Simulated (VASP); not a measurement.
H4RuCl, 6 atoms in the cell. It takes space group P4/mmm (No. 123, tetragonal). The conventional cell has a = 3.250 Å, b = 3.250 Å, c = 5.602 Å, α = 90.00°, β = 90.00°, γ = 90.00°. H (site symmetry mmm) has 2 Ru at 1.63 Å and 8 H at 2.25 to 2.30 Å within 2.3 Å. Within 2.1 Å of H (site symmetry 4mm) lie 1 Ru at 1.55 Å. Ru (site symmetry 4/mmm) has 6 H at 1.55 to 1.63 Å within 2.1 Å. Within 3.7 Å of Cl (site symmetry 4/mmm) lie 16 H at 2.62 to 3.24 Å and 4 Cl at 3.25 Å and 8 Ru at 3.62 Å. The cell was generated, and may not be a known phase.

```yaml
Program: VASP 6.6.1
Task: relaxation of cell and atoms
Functional: PBE
Potentials_or_basis: VASP PAW PBE potentials, release 64 (H, Ru_pv, Cl)
Cutoff: 600 eV
k_mesh: 6 × 6 × 4
Occupations: gaussian, width 0.1 eV
Spin: collinear spin, ferromagnetic start
Starting_moments: "[0.0, 0.0, 0.0, 0.0, 1.0, 0.0] μB"
Dipole_correction: no
Further_INCAR_settings: ALGO = Normal; EDIFF = 1e-06; IBRION = 2; EDIFFG = -0.04; NSW = 90; ISIF = 3
```

Potentials or basis: VASP PAW PBE potentials, release 64 (H, Ru_pv, Cl).

Command:

```sh
$ cat potpaw_PBE.64/H/POTCAR potpaw_PBE.64/Ru_pv/POTCAR potpaw_PBE.64/Cl/POTCAR > POTCAR
$ mpirun -np 1 vasp_std > vasp.out
```

Hardware: 1 thread of Intel Xeon 8259CL (shared host).

**Question.** Estimate the wall time of this run.

**Answer.** It took 49 min on 1 thread of Intel Xeon 8259CL, with other jobs on the host, peak memory 0.28 GiB. Counts: scf iterations 332, k points 30, ion steps 24.
